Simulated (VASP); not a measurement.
# V (Fm-3m) in VASP: further runs

The runs below take V through single point, with PBE.

Program: VASP 6.6.1. These are calculated values, not measurements. Logs are shortened: lines on timing, memory, paths and dates and some standing lists are left out, and cuts for length are marked.

## Step 1: The cell of the first run

Symmetry: Fm-3m, No. 225, cubic system. Conventional cell: a = 3.848 Å, b = 3.848 Å, c = 3.848 Å, α = 90.00°, β = 90.00°, γ = 90.00°. Within 3.6 Å of V (site symmetry m-3m) lie 12 V at 2.72 Å.

## Step 2: Single point, PBE, collinear spin, ferromagnetic start (volume scaled by 1.025)

Input file INCAR:

```
SYSTEM = V
  PREC = Accurate
  ENCUT = 520
  EDIFF = 1E-6
  ISMEAR = -1
  SIGMA = 0.05
  LREAL = .False.
  LASPH = .True.
  NELM = 150
  ALGO = Normal
  ISIF = 2
  LWAVE = .False.
  LCHARG = .False.
  ISPIN = 2
  MAGMOM = 1.5
  LORBIT = 11
  LMAXMIX = 4
  GGA = PE
  NBANDS = 16
```

Input file KPOINTS:

```
Automatic mesh
0
Gamma
  19 19 19
  0 0 0
```

Input file POSCAR:

```
V
1.0
    0.0000000000      1.9240600490      1.9240600490
    1.9240600490      0.0000000000      1.9240600490
    1.9240600490      1.9240600490      0.0000000000
V
1
Direct
    0.0000000000      0.0000000000      0.0000000000
```

Potentials or basis: VASP PAW PBE potentials, release 64 (V_sv).

Run with:

```sh
cat potpaw_PBE.64/V_sv/POTCAR > POTCAR
mpirun -np 1 vasp_std > vasp.out
```

OUTCAR:

```text
SYSTEM = V
   PREC = Accurate
   ENCUT = 520
   EDIFF = 1E-6
   ISMEAR = -1
   LREAL = .False.
   LASPH = .True.
   NELM = 150
   ISIF = 2
   ISPIN = 2
   LORBIT = 11
   GGA = PE

 ion  position               nearest neighbor table
   1  0.000  0.000  0.000-

  LATTYP: Found a face centered cubic cell.
 ALAT       =     3.8481200980

  Lattice vectors:

 A1 = (   0.0000000000,   1.9240600490,   1.9240600490)
 A2 = (   1.9240600490,   0.0000000000,   1.9240600490)
 A3 = (   1.9240600490,   1.9240600490,   0.0000000000)

Analysis of symmetry for initial positions (statically):
=====================================================================
 Subroutine PRICEL returns:
 Original cell was already a primitive cell.

 Routine SETGRP: Setting up the symmetry group for a
 face centered cubic supercell.

 Subroutine GETGRP returns: Found 48 space group operations
 (whereof 48 operations were pure point group operations)
 out of a pool of 48 trial point group operations.

The static configuration has the point symmetry O_h .

Analysis of symmetry for dynamics (positions and initial velocities):
=====================================================================
 Subroutine PRICEL returns:
 Original cell was already a primitive cell.

 Routine SETGRP: Setting up the symmetry group for a
 face centered cubic supercell.

 Subroutine GETGRP returns: Found 48 space group operations
 (whereof 48 operations were pure point group operations)
 out of a pool of 48 trial point group operations.

The dynamic configuration has the point symmetry O_h .

Analysis of structural, dynamic, and magnetic symmetry:
=====================================================================
 Subroutine PRICEL returns:
 Original cell was already a primitive cell.

 Routine SETGRP: Setting up the symmetry group for a
 face centered cubic supercell.

 Subroutine GETGRP returns: Found 48 space group operations
 (whereof 48 operations were pure point group operations)
 out of a pool of 48 trial point group operations.

The overall configuration has the point symmetry O_h .

 Subroutine INISYM returns: Found 48 space group operations
 (whereof 48 operations are pure point group operations),
 and found     1 'primitive' translations

----------------------------------------------------------------------------------------

                                     Primitive cell

  volume of cell :      14.2458

  direct lattice vectors                    reciprocal lattice vectors
     0.000000000  1.924060049  1.924060049    -0.259867149  0.259867149  0.259867149
[... 95 lines left out ...]
   NELECT =      13.0000    total number of electrons
   NUPDOWN=      -1.0000    fix difference up-down
   EMIN   =  10.00;   EMAX   =-10.00  energy-range for DOS
   EFERMI =   0.00;   METHOD = LEGACY
   ISMEAR =    -1;   SIGMA  =   0.05  broadening in eV -4-tet -1-fermi 0-gaus
   EFERMI_NEDOS =   21; number of points for ismear=-14 and -15
   IALGO  =     38    algorithm
   IMIX   =      4    mixing-type and parameters
     AMIX     =   0.40;   BMIX     =  1.00
     AMIX_MAG =   1.60;   BMIX_MAG =  1.00
  volume/ion in A,a.u.               =      14.25        96.14
  Fermi-wavevector in a.u.,A,eV,Ry     =   1.587915  3.000725 34.306749  2.521475
  Thomas-Fermi vector in A             =   2.686999
   LORBIT       =     11    0 simple, 1 ext, 2 COOP (PROOUT), +10 PAW based schemes
   GGA     = PE    functional components
   LHFCALC =     F    Hartree Fock is set to
   AEXX    =    0.0000 exact exchange contribution
   IVDW    =     0    specifies the selected vdW correction
   LEPSILON=     F    determine dielectric tensor
   LRPA    =     F    only Hartree local field effects (RPA)
 spin polarized calculation
  energy-cutoff  :      520.00
  volume of cell :       14.25
 maximum number of plane-waves:       392
   NGX = 11   NGY = 11   NGZ = 11

 number of electron      12.9999996 magnetization      -0.0038617

 number of electron      12.9999996 magnetization       0.0011439

 Free energy of the ion-electron system (eV)
  ---------------------------------------------------
  ext. energy  EPLUGINS =         0.00000000
  ---------------------------------------------------
  free energy    TOTEN  =        -8.75287620 eV

  energy without entropy =       -8.73846235  energy(sigma->0) =       -8.74566928

 E-fermi :   9.3244     XC(G=0): -12.6069

 val. band max:        9.3141524512   @ k =  -0.4211   0.4211   0.1579
 cond. band min:       9.3250849887   @ k =  -0.3684   0.1579   0.0526
 fundamental gap:      0.0109325376
 Fermi energy:         9.3243927138

 spin component 1

 k-point     1 :       0.0000    0.0000    0.0000
  band No.  band energies     occupation
      1     -54.7756      1.00000
      2     -28.1657      1.00000
      3     -28.1657      1.00000
      4     -28.1657      1.00000
      5       2.5686      1.00000
      6       9.4917      0.03402
[... 435 lines left out ...]
      5       5.0045      1.00000
      6       8.7060      1.00000
[... 8 lines left out ...]
     15      34.4671      0.00000
     16      34.4922      0.00000

 [... further k-points ...]

 spin component 2

 k-point     1 :       0.0000    0.0000    0.0000
  band No.  band energies     occupation
      1     -54.7745      1.00000
      2     -28.1647      1.00000
      3     -28.1647      1.00000
      4     -28.1647      1.00000
      5       2.5691      1.00000
      6       9.4926      0.03342
[... 435 lines left out ...]
      5       5.0051      1.00000
      6       8.7068      1.00000
[... 8 lines left out ...]
     15      34.4677      0.00000
     16      34.4928      0.00000

 [... further k-points ...]
[... 5 lines left out ...]
  --------------------------------------------------------------------------------------
  -------------------------------------------------------------------------------------
  Total       -0.3498203     -0.3498203     -0.3498203     -0.0000000      0.0000000      0.0000000
  in kB      -39.3432082    -39.3432082    -39.3432082     -0.0000000      0.0000000      0.0000000
  external PRESSURE =     -39.3432082 kB  Pullay stress =       0.0000000 kB

 VOLUME and BASIS-vectors are now :
 -----------------------------------------------------------------------------
  energy-cutoff  :      520.00
  volume of cell :       14.25
      direct lattice vectors                 reciprocal lattice vectors
     0.000000000  1.924060049  1.924060049    -0.259867149  0.259867149  0.259867149
     1.924060049  0.000000000  1.924060049     0.259867149 -0.259867149  0.259867149
     1.924060049  1.924060049  0.000000000     0.259867149  0.259867149 -0.259867149

 POSITION                                       TOTAL-FORCE (eV/Angst)
 -----------------------------------------------------------------------------------
      0.00000      0.00000      0.00000        -0.000000      0.000000      0.000000
 -----------------------------------------------------------------------------------
    total drift:                                0.000000      0.000000      0.000000

  FREE ENERGIE OF THE ION-ELECTRON SYSTEM (eV)
  ---------------------------------------------------
  free  energy   TOTEN  =        -8.7528762024 eV

  energy  without entropy=       -8.7384623480  energy(sigma->0) =       -8.74566928

 total charge

# of ion       s       p       d       tot
------------------------------------------
    1        2.334   6.217   3.000  11.550

 magnetization (x)

# of ion       s       p       d       tot
------------------------------------------
    1        0.000   0.000   0.001   0.001
```

OSZICAR:

```text
N       E                     dE             d eps       ncg     rms          rms(c)
DAV:   1     0.942454736234E+02    0.94245E+02   -0.64934E+03 14200   0.881E+02
DAV:   2    -0.834180516368E+01   -0.10259E+03   -0.98589E+02 15544   0.271E+02
DAV:   3    -0.990255839521E+01   -0.15608E+01   -0.15582E+01 16016   0.365E+01
DAV:   4    -0.990896243121E+01   -0.64040E-02   -0.64039E-02 17136   0.246E+00
DAV:   5    -0.990902089182E+01   -0.58461E-04   -0.58461E-04 16256   0.219E-01    0.176E+01
DAV:   6    -0.875652174063E+01    0.11525E+01   -0.18477E+00 14336   0.218E+01    0.198E+00
DAV:   7    -0.875587933488E+01    0.64241E-03   -0.52639E-02 15704   0.256E+00    0.159E+00
DAV:   8    -0.875506788723E+01    0.81145E-03   -0.59282E-03 15224   0.875E-01    0.877E-01
DAV:   9    -0.875238292617E+01    0.26850E-02   -0.19552E-03 16816   0.510E-01    0.213E-01
DAV:  10    -0.875285516390E+01   -0.47224E-03   -0.55820E-04 15224   0.248E-01    0.348E-02
DAV:  11    -0.875287449932E+01   -0.19335E-04   -0.12130E-05 15688   0.378E-02    0.176E-02
DAV:  12    -0.875287606300E+01   -0.15637E-05   -0.42336E-06 15304   0.236E-02    0.474E-03
DAV:  13    -0.875287620239E+01   -0.13939E-06   -0.35393E-07 10152   0.562E-03
   1 F= -.87528762E+01 E0= -.87456693E+01  d E =-.144139E-01  mag=     0.0003
```

Run time: 31 s. Hardware: 1 thread of Intel Xeon 6975P-C (Granite Rapids), shared host; peak memory 0.18 GiB.

Results:

- Free energy: -8.7529 eV
- Pressure: -3.9 GPa
- Net moment: 0.00 μB per cell
- Valence electrons inside the program's atomic spheres: V 11.55

Levels at points of the mesh, in eV from the Fermi level:
Spin up:
```csv
k point,band 4,band 5,band 6,band 7,band 8,band 9
"(0.00, 0.00, 0.00)",-37.49,-6.76,0.17,0.17,0.17,1.85
```
Spin down:
```tsv
k point	band 3	band 4	band 5	band 6	band 7	band 8	band 9	band 10
(0.00, 0.00, 0.00)	-37.49	-37.49	-6.76	0.17	0.17	0.17	1.85	1.85
```

Caveat: the cell differs from its parent crystal (volume scaled by 1.025).

## Step 3: Single point, PBE, collinear spin, ferromagnetic start (volume scaled by 1.05)

Input file INCAR:

```
  PREC = Accurate
  ENCUT = 520
  EDIFF = 1E-6
  ISMEAR = -1
  SIGMA = 0.05
  LREAL = False
  LASPH = True
  NELM = 150
  ALGO = Normal
  ISIF = 2
  LWAVE = False
  LCHARG = False
  ISPIN = 2
  MAGMOM = 1.5
  LORBIT = 11
  LMAXMIX = 4
  GGA = PE
  NBANDS = 16
```

Input file KPOINTS:

```
Automatic mesh
0
Gamma
  19 19 19
```

Input file POSCAR:

```
V
1.0
    0.0000000000      1.9395773324      1.9395773324
    1.9395773324      0.0000000000      1.9395773324
    1.9395773324      1.9395773324      0.0000000000
V
1
Direct
    0.0000000000      0.0000000000      0.0000000000
```

Potentials or basis: VASP PAW PBE potentials, release 64 (V_sv).

Run with:

```sh
cat potpaw_PBE.64/V_sv/POTCAR > POTCAR
mpirun -np 1 vasp_std > vasp.out
```

Run time: 35 s. Hardware: 1 thread of Intel Xeon 6975P-C (Granite Rapids), shared host; peak memory 0.18 GiB.

The run converged. Its results:

```
Free energy                                           : -8.7404 eV
Pressure                                              : -7.6 GPa
Net moment                                            : 0.00 μB per cell
Valence electrons inside the program's atomic spheres : V 11.51
```

Levels at points of the mesh, in eV from the Fermi level:
Spin up:
```csv
k point,band 3,band 4,band 5,band 6,band 7,band 8,band 9,band 10
"(0.00, 0.00, 0.00)",-37.54,-37.54,-6.69,0.17,0.17,0.17,1.79,1.79
```
Spin down:
| k point | band 3 | band 4 | band 5 | band 6 | band 7 | band 8 | band 9 | band 10 |
| --- | --- | --- | --- | --- | --- | --- | --- | --- |
| (0.00, 0.00, 0.00) | -37.54 | -37.54 | -6.69 | 0.17 | 0.17 | 0.17 | 1.79 | 1.79 |

Caveat: the cell differs from its parent crystal (volume scaled by 1.05).

## Step 4: Single point, PBE, collinear spin, ferromagnetic start

This run uses another cell than the first one, of 13.90 Å³/atom, 0.976 times its volume.

Input file INCAR:

```
PREC = Accurate
ENCUT = 520
EDIFF = 1E-6
ISMEAR = -1
SIGMA = 0.05
LREAL = False
LASPH = True
NELM = 150
ALGO = Normal
ISIF = 2
LWAVE = False
LCHARG = True
ISPIN = 2
MAGMOM = 1.5
LORBIT = 11
LMAXMIX = 4
GGA = PE
LELF = True
LVHAR = True
NBANDS = 16
```

Input file KPOINTS:

```
regular mesh
0
Gamma
  19 19 19
```

Input file POSCAR:

```
V
1.0
    0.0000000000      1.9082883538      1.9082883538
    1.9082883538      0.0000000000      1.9082883538
    1.9082883538      1.9082883538      0.0000000000
V
1
Direct
    0.0000000000      0.0000000000      0.0000000000
```

Potentials or basis: VASP PAW PBE potentials, release 64 (V_sv).

Run with:

```sh
cat potpaw_PBE.64/V_sv/POTCAR > POTCAR
mpirun -np 1 vasp_std > vasp.out
```

OUTCAR:

```text
PREC = Accurate
   ENCUT = 520
   EDIFF = 1E-6
   ISMEAR = -1
   LREAL = False
   LASPH = True
   NELM = 150
   ISIF = 2
   ISPIN = 2
   LORBIT = 11
   GGA = PE

 ion  position               nearest neighbor table
   1  0.000  0.000  0.000-

  LATTYP: Found a face centered cubic cell.
 ALAT       =     3.8165767076

  Lattice vectors:

 A1 = (   0.0000000000,   1.9082883538,   1.9082883538)
 A2 = (   1.9082883538,   0.0000000000,   1.9082883538)
 A3 = (   1.9082883538,   1.9082883538,   0.0000000000)

Analysis of symmetry for initial positions (statically):
=====================================================================
 Subroutine PRICEL returns:
 Original cell was already a primitive cell.

 Routine SETGRP: Setting up the symmetry group for a
 face centered cubic supercell.

 Subroutine GETGRP returns: Found 48 space group operations
 (whereof 48 operations were pure point group operations)
 out of a pool of 48 trial point group operations.

The static configuration has the point symmetry O_h .

Analysis of symmetry for dynamics (positions and initial velocities):
=====================================================================
 Subroutine PRICEL returns:
[... 186 lines left out ...]
      6       9.7966      0.03577
[... 435 lines left out ...]
      5       5.2777      1.00000
      6       8.9953      1.00000
[... 8 lines left out ...]
     15      35.1612      0.00000
     16      35.2013      0.00000

 [... further k-points ...]

 spin component 2

 k-point     1 :       0.0000    0.0000    0.0000
  band No.  band energies     occupation
      1     -54.4439      1.00000
      2     -27.8001      1.00000
      3     -27.8001      1.00000
      4     -27.8001      1.00000
      5       2.8077      1.00000
      6       9.7975      0.03513
[... 435 lines left out ...]
      5       5.2783      1.00000
      6       8.9961      1.00000
[... 8 lines left out ...]
     15      35.1618      0.00000
     16      35.2018      0.00000

 [... further k-points ...]
[... 5 lines left out ...]
  --------------------------------------------------------------------------------------
  -------------------------------------------------------------------------------------
  Total        0.0202467      0.0202467      0.0202467      0.0000000     -0.0000000      0.0000000
  in kB        2.3340122      2.3340122      2.3340122      0.0000000     -0.0000000      0.0000000
  external PRESSURE =       2.3340122 kB  Pullay stress =       0.0000000 kB

 VOLUME and BASIS-vectors are now :
 -----------------------------------------------------------------------------
  energy-cutoff  :      520.00
  volume of cell :       13.90
      direct lattice vectors                 reciprocal lattice vectors
     0.000000000  1.908288354  1.908288354    -0.262014909  0.262014909  0.262014909
     1.908288354  0.000000000  1.908288354     0.262014909 -0.262014909  0.262014909
     1.908288354  1.908288354  0.000000000     0.262014909  0.262014909 -0.262014909

 POSITION                                       TOTAL-FORCE (eV/Angst)
 -----------------------------------------------------------------------------------
      0.00000      0.00000      0.00000         0.000000      0.000000     -0.000000
 -----------------------------------------------------------------------------------
    total drift:                                0.000000      0.000000      0.000000

  FREE ENERGIE OF THE ION-ELECTRON SYSTEM (eV)
  ---------------------------------------------------
  free  energy   TOTEN  =        -8.7568217510 eV

  energy  without entropy=       -8.7427246947  energy(sigma->0) =       -8.74977322

 total charge

# of ion       s       p       d       tot
------------------------------------------
    1        2.341   6.225   3.024  11.590

 magnetization (x)

# of ion       s       p       d       tot
------------------------------------------
    1        0.000   0.000   0.001   0.001
```

OSZICAR:

```text
N       E                     dE             d eps       ncg     rms          rms(c)
DAV:   1     0.933461318915E+02    0.93346E+02   -0.64518E+03 14200   0.881E+02
DAV:   2    -0.833359375218E+01   -0.10168E+03   -0.97489E+02 15288   0.270E+02
DAV:   3    -0.986429352274E+01   -0.15307E+01   -0.15290E+01 16160   0.362E+01
DAV:   4    -0.987038684112E+01   -0.60933E-02   -0.60932E-02 17016   0.240E+00
DAV:   5    -0.987044121343E+01   -0.54372E-04   -0.54372E-04 16416   0.212E-01    0.181E+01
DAV:   6    -0.876195745637E+01    0.11085E+01   -0.17834E+00 14368   0.214E+01    0.214E+00
DAV:   7    -0.875944869719E+01    0.25088E-02   -0.52504E-02 15792   0.259E+00    0.166E+00
DAV:   8    -0.875929301665E+01    0.15568E-03   -0.58389E-03 15104   0.871E-01    0.858E-01
DAV:   9    -0.875632301777E+01    0.29700E-02   -0.19793E-03 16808   0.517E-01    0.223E-01
DAV:  10    -0.875679951043E+01   -0.47649E-03   -0.54940E-04 15344   0.250E-01    0.363E-02
DAV:  11    -0.875681970600E+01   -0.20196E-04   -0.12195E-05 15480   0.379E-02    0.180E-02
DAV:  12    -0.875682163452E+01   -0.19285E-05   -0.41151E-06 15424   0.236E-02    0.514E-03
DAV:  13    -0.875682175104E+01   -0.11652E-06   -0.40924E-07 10408   0.610E-03
   1 F= -.87568218E+01 E0= -.87497732E+01  d E =-.140971E-01  mag=     0.0002
```

stdout:

```text
POSCAR found type information on POSCAR V
 POSCAR found :  1 types and       1 ions
 scaLAPACK will be used
 LDA part: xc-table for (Slater+PW92), standard interpolation
 POSCAR, INCAR and KPOINTS ok, starting setup
 FFT: planning ... GRIDC
 FFT: planning ... GRID_SOFT
 FFT: planning ... GRID
 WAVECAR not read
 entering main loop
```

Run time: 32 s. Hardware: 1 thread of Intel Xeon 6975P-C (Granite Rapids), shared host; peak memory 0.18 GiB.

What came out:

* Free energy: -8.7568 eV
* Pressure: 0.2 GPa
* Net moment: 0.00 μB per cell
* Valence electrons inside the program's atomic spheres: V 11.59

Levels at points of the mesh, in eV from the Fermi level:
Spin up:
| k point | band 2 | band 3 | band 4 | band 5 | band 6 | band 7 | band 8 | band 9 | band 10 | band 11 |
| --- | --- | --- | --- | --- | --- | --- | --- | --- | --- | --- |
| (0.00, 0.00, 0.00) | -37.43 | -37.43 | -37.43 | -6.82 | 0.16 | 0.16 | 0.16 | 1.90 | 1.90 | 17.63 |
Spin down:
```csv
k point,band 2,band 3,band 4,band 5,band 6,band 7,band 8,band 9,band 10,band 11
"(0.00, 0.00, 0.00)",-37.43,-37.43,-37.43,-6.82,0.17,0.17,0.17,1.90,1.90,17.63
```

## Step 5: The runs side by side

```tsv
cell	gap on the mesh (eV)	pressure (GPa)	moment (μB)
a = 2.721 Å, angles 60.0°, 1 atom	none	-3.9	0.00
a = 2.743 Å, angles 60.0°, 1 atom	none	-7.6	0.00
a = 2.699 Å, angles 60.0°, 1 atom	none	0.2	0.00
```

Alike in all rows: task single point; level PBE; potentials or basis VASP PAW PBE potentials, release 64 (V_sv); spin collinear, ferromagnetic start; k mesh 19 × 19 × 19; cutoff (eV) 520; smearing fermi-dirac 0.05 eV.

Total energies depend on the potentials used, so only differences within one code and one set of settings carry meaning.
